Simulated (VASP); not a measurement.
# Li2RuN2 (P-3m1) in VASP: notebook, part 3 of 3

VASP 6.6.1. Earlier steps stand in the parts before.

**7. Single point, LDA**

This run uses another cell than the first one, of 8.06 Å³/atom.

Contents of INCAR:

```
PREC = Accurate
ENCUT = 520
EDIFF = 1E-6
ISMEAR = 1
SIGMA = 0.15
LREAL = False
LASPH = True
NELM = 80
ALGO = Normal
ISIF = 2
LWAVE = False
LCHARG = True
LELF = True
LVHAR = True
NBANDS = 23
```

Contents of KPOINTS:

```
regular mesh
0
Gamma
  8 8 4
```

Contents of POSCAR:

```
Li2RuN2
1.0
    3.0504976747      0.0000000000      0.0000000000
   -1.5252488374      2.6418084805      0.0000000000
    0.0000000000      0.0000000000      5.0020997688
Li Ru N
2 1 2
Direct
    0.6666666667      0.3333333333      0.3652906616
    0.3333333333      0.6666666667      0.6347093384
    0.0000000000      0.0000000000      0.0000000000
    0.6666666667      0.3333333333      0.7811137715
    0.3333333333      0.6666666667      0.2188862285
```

Potentials or basis: VASP PAW LDA potentials, release 64 (Li_sv, Ru_pv, N).

On the command line:

```
> cat potpaw_LDA.64/Li_sv/POTCAR potpaw_LDA.64/Ru_pv/POTCAR potpaw_LDA.64/N/POTCAR > POTCAR
> mpirun -np 1 vasp_std > vasp.out
```

OUTCAR:

```text
PREC = Accurate
   ENCUT = 520
   EDIFF = 1E-6
   ISMEAR = 1
   LREAL = False
   LASPH = True
   NELM = 80
   ISIF = 2

 ion  position               nearest neighbor table
   1  0.667  0.333  0.365-   5 1.91   5 1.91   5 1.91   4 2.08   2 2.22   2 2.22   2 2.22   3 2.54
                             3 2.54   3 2.54
   2  0.333  0.667  0.635-   4 1.91   4 1.91   4 1.91   5 2.08   1 2.22   1 2.22   1 2.22   3 2.54
                             3 2.54   3 2.54
   3  0.000  0.000  0.000-   4 2.07   5 2.07   4 2.07   5 2.07   4 2.07   5 2.07   1 2.54   2 2.54
                             2 2.54   1 2.54   1 2.54   2 2.54
   4  0.667  0.333  0.781-   2 1.91   2 1.91   2 1.91   3 2.07   3 2.07   3 2.07   1 2.08
   5  0.333  0.667  0.219-   1 1.91   1 1.91   1 1.91   3 2.07   3 2.07   3 2.07   2 2.08

  LATTYP: Found a hexagonal cell.
 ALAT       =     3.0504976747
 C/A-ratio  =     1.6397651473

  Lattice vectors:

 A1 = (   3.0504976747,   0.0000000000,   0.0000000000)
 A2 = (  -1.5252488374,   2.6418084805,   0.0000000000)
 A3 = (   0.0000000000,   0.0000000000,   5.0020997688)

Analysis of symmetry for initial positions (statically):
=====================================================================
 Subroutine PRICEL returns:
 Original cell was already a primitive cell.

 Routine SETGRP: Setting up the symmetry group for a
 hexagonal supercell.

 Subroutine GETGRP returns: Found 12 space group operations
 (whereof 12 operations were pure point group operations)
 out of a pool of 24 trial point group operations.

The static configuration has the point symmetry D_3d.

Analysis of symmetry for dynamics (positions and initial velocities):
=====================================================================
 Subroutine PRICEL returns:
 Original cell was already a primitive cell.

 Routine SETGRP: Setting up the symmetry group for a
 hexagonal supercell.

 Subroutine GETGRP returns: Found 12 space group operations
 (whereof 12 operations were pure point group operations)
 out of a pool of 24 trial point group operations.

The dynamic configuration has the point symmetry D_3d.

 Subroutine INISYM returns: Found 12 space group operations
 (whereof 12 operations are pure point group operations),
 and found     1 'primitive' translations

----------------------------------------------------------------------------------------

                                     Primitive cell

  volume of cell :      40.3111

  direct lattice vectors                    reciprocal lattice vectors
     3.050497675  0.000000000  0.000000000     0.327815362  0.189264288  0.000000000
    -1.525248837  2.641808480  0.000000000     0.000000000  0.378528575  0.000000000
     0.000000000  0.000000000  5.002099769     0.000000000  0.000000000  0.199916045

  length of vectors
     3.050497675  3.050497675  5.002099769     0.378528575  0.378528575  0.199916045

  position of ions in fractional coordinates (direct lattice)
     0.666666667  0.333333333  0.365290662
     0.333333333  0.666666667  0.634709338
     0.000000000  0.000000000  0.000000000
     0.666666667  0.333333333  0.781113772
     0.333333333  0.666666667  0.218886228

  ion indices of the primitive-cell ions
   primitive index   ion index
[... 25 lines left out ...]
     0.000000000  0.000000000  0.000000000

 Subroutine IBZKPT returns following result:
 ===========================================

 Found     35 irreducible k-points:

 Following reciprocal coordinates:
            Coordinates               Weight
  0.000000  0.000000  0.000000      1.000000
  0.125000 -0.000000  0.000000      6.000000
  0.250000 -0.000000  0.000000      6.000000
  0.375000  0.000000  0.000000      6.000000
  0.500000 -0.000000  0.000000      3.000000
  0.125000  0.125000  0.000000      6.000000
[... 16 lines left out ...]
 -0.125000  0.500000  0.250000     12.000000
  0.250000  0.250000  0.250000     12.000000
 [... further k-points ...]
   k-points           NKPTS =     35   k-points in BZ     NKDIM =     35   number of bands    NBANDS=     23
   number of dos      NEDOS =    301   number of ions     NIONS =      5
   total plane-waves  NPLWV =  23040
   dimension x,y,z NGX =    24 NGY =   24 NGZ =   40
   dimension x,y,z NGXF=    48 NGYF=   48 NGZF=   80
   ions per type =               2   1   2
   NGX,Y,Z   is equivalent  to a cutoff of  13.08, 13.08, 13.29 a.u.
   NGXF,Y,Z  is equivalent  to a cutoff of  26.16, 26.16, 26.59 a.u.
 SYSTEM =  unknown system
   PREC   = accura    normal or accurate (medium, high low for compatibility)
   ISTART =      0    job   : 0-new  1-cont  2-samecut
   ICHARG =      2    charge: 1-file 2-atom 10-const
   ISPIN  =      1    spin polarized calculation?
   LNONCOLLINEAR =      F non collinear calculations
   LSORBIT =      F    spin-orbit coupling
   LASPH  =      T    aspherical Exc in radial PAW
   ENCUT  =  520.0 eV  38.22 Ry    6.18 a.u.   5.67  5.67  9.30*2*pi/ulx,y,z
   NELM   =     80;   NELMIN=  2; NELMDL= -5     # of ELM steps
   EDIFF  = 0.1E-05   stopping-criterion for ELM
   LREAL  =      F    real-space projection
   EDIFFG = 0.1E-04   stopping-criterion for IOM
   NSW    =      0    number of steps for IOM
   IBRION =     -1    ionic relax: 0-MD 1-quasi-New 2-CG
   NFREE  =      0    steps in history (QN), initial steepest desc. (CG)
   ISIF   =      2    stress and relaxation
   ISYM   =      2    0-nonsym 1-usesym 2-fastsym
   POTIM  = 0.5000    time-step for ionic-motion
   TEBEG  =    0.0;   TEEND  =   0.0 temperature during run
   PSTRESS=    0.0 pullay stress
   NELECT =      30.0000    total number of electrons
   NUPDOWN=      -1.0000    fix difference up-down
   EMIN   =  10.00;   EMAX   =-10.00  energy-range for DOS
   EFERMI =   0.00;   METHOD = LEGACY
   ISMEAR =     1;   SIGMA  =   0.15  broadening in eV -4-tet -1-fermi 0-gaus
   EFERMI_NEDOS =   21; number of points for ismear=-14 and -15
   IALGO  =     38    algorithm
   IMIX   =      4    mixing-type and parameters
     AMIX     =   0.40;   BMIX     =  1.00
     AMIX_MAG =   1.60;   BMIX_MAG =  1.00
  volume/ion in A,a.u.               =       8.06        54.41
  Fermi-wavevector in a.u.,A,eV,Ry     =   1.483567  2.803535 29.946023  2.200971
  Thomas-Fermi vector in A             =   2.597212
   LORBIT       =      0    0 simple, 1 ext, 2 COOP (PROOUT), +10 PAW based schemes
   GGA     = CA    functional components
   LHFCALC =     F    Hartree Fock is set to
   AEXX    =    0.0000 exact exchange contribution
   IVDW    =     0    specifies the selected vdW correction
   LEPSILON=     F    determine dielectric tensor
   LRPA    =     F    only Hartree local field effects (RPA)
 non-spin polarized calculation
 Methfessel and Paxton  Order N= 1 SIGMA  =   0.15
  energy-cutoff  :      520.00
  volume of cell :       40.31
 maximum number of plane-waves:      1105
 NGX is ok and might be reduce to    24

 number of electron      29.9999987 magnetization

 Free energy of the ion-electron system (eV)
  ---------------------------------------------------
  ext. energy  EPLUGINS =         0.00000000
  ---------------------------------------------------
  free energy    TOTEN  =       -34.21059146 eV

  energy without entropy =      -34.21065981  energy(sigma->0) =      -34.21061424

 E-fermi :   8.3231     XC(G=0): -12.5285

 val. band max:        8.3030072956   @ k =   0.3750   0.2500   0.2500
 cond. band min:       8.3641107739   @ k =   0.2500   0.1250   0.2500
 fundamental gap:      0.0611034782
 Fermi energy:         8.3230511558

 k-point     1 :       0.0000    0.0000    0.0000
  band No.  band energies     occupation
      1     -35.9687      2.00000
      2     -35.7558      2.00000
      3     -35.0362      2.00000
      4     -34.8670      2.00000
      5     -34.8670      2.00000
      6      -7.6719      2.00000
[... 613 lines left out ...]
     22      18.6104      0.00000
     23      20.4722      0.00000

 [... further k-points ...]
[... 5 lines left out ...]
  --------------------------------------------------------------------------------------
  -------------------------------------------------------------------------------------
  Total        1.6638043      1.6638043      1.6066729     -0.0000000      0.0000000     -0.0000000
  in kB       66.1284658     66.1284658     63.8577581     -0.0000000      0.0000000     -0.0000000
  external PRESSURE =      65.3715633 kB  Pullay stress =       0.0000000 kB

 VOLUME and BASIS-vectors are now :
 -----------------------------------------------------------------------------
  energy-cutoff  :      520.00
  volume of cell :       40.31
      direct lattice vectors                 reciprocal lattice vectors
     3.050497675  0.000000000  0.000000000     0.327815362  0.189264288  0.000000000
    -1.525248837  2.641808480  0.000000000     0.000000000  0.378528575  0.000000000
     0.000000000  0.000000000  5.002099769     0.000000000  0.000000000  0.199916045

 POSITION                                       TOTAL-FORCE (eV/Angst)
 -----------------------------------------------------------------------------------
      1.52525      0.88060      1.82722        -0.000000      0.000000      0.010394
     -0.00000      1.76121      3.17488         0.000000     -0.000000     -0.010394
      0.00000      0.00000      0.00000         0.000000     -0.000000      0.000000
      1.52525      0.88060      3.90721        -0.000000     -0.000000     -0.026610
     -0.00000      1.76121      1.09489        -0.000000      0.000000      0.026610
 -----------------------------------------------------------------------------------
    total drift:                                0.000000      0.000000     -0.000000

  FREE ENERGIE OF THE ION-ELECTRON SYSTEM (eV)
  ---------------------------------------------------
  free  energy   TOTEN  =       -34.2105914584 eV

  energy  without entropy=      -34.2106598149  energy(sigma->0) =      -34.21061424
```

Run time: 18 s. Hardware: 1 thread of Intel Xeon 8481C, shared host; peak memory 0.16 GiB.

What came out:

- Free energy: -34.2106 eV
- Largest force: 0.027 eV/Å
- Band gap on the k mesh: zero (bands 15 and 16 overlap by 0.55 eV)

Forces on the atoms (eV/Å):
```
Li   0.000  0.000  0.010
Li   0.000  0.000 -0.010
Ru   0.000  0.000  0.000
N    0.000  0.000 -0.027
N    0.000  0.000  0.027
```

Caveat: the cutoff is under 1.25 times the usual one of these potentials, so pressure, stress and relaxed cells hold a basis-set (Pulay) error.

**8. Summary**

```tsv
task	cell	cutoff (eV)	gap on the mesh (eV)	pressure (GPa)	largest force (eV/Å)
single point	a = 3.060, b = 3.060, c = 5.028 Å, angles 90.0, 90.0, 120.0°, 5 atoms, atomic positions A	520	none	-	0.03
relaxation of cell and atoms	relaxed to 2 GPa from a = 3.164, b = 3.164, c = 5.211 Å, angles 90.0, 90.0, 120.0°, 5 atoms, atomic positions B	600	none	2.1	0.01
single point	a = 3.042, b = 3.042, c = 4.979 Å, angles 90.0, 90.0, 120.0°, 5 atoms, atomic positions C	520	none	-	0.03
single point	a = 3.078, b = 3.078, c = 5.092 Å, angles 90.0, 90.0, 120.0°, 5 atoms, atomic positions D	520	none	-	0.03
relaxation of cell and atoms	relaxed to 4 GPa from a = 3.164, b = 3.164, c = 5.211 Å, angles 90.0, 90.0, 120.0°, 5 atoms, atomic positions B	600	none	4.0	0.01
single point	a = 3.050, b = 3.050, c = 5.002 Å, angles 90.0, 90.0, 120.0°, 5 atoms, atomic positions E	520	none	-	0.03
```

Alike in all rows: level LDA; potentials or basis VASP PAW LDA potentials, release 64 (Li_sv, Ru_pv, N); no spin polarisation; k mesh 8 × 8 × 4; smearing methfessel-paxton 0.15 eV.

Caveats: the cutoff is under 1.25 times the usual one of these potentials, so pressure, stress and relaxed cells hold a basis-set (Pulay) error; the cell is relaxed towards a set pressure, so the run minimises the enthalpy, not the energy (at least some runs).

Total energies depend on the potentials used, so only differences within one code and one set of settings carry meaning.

The gap in the log of VASP goes by the Fermi energy; the results here count the filled bands.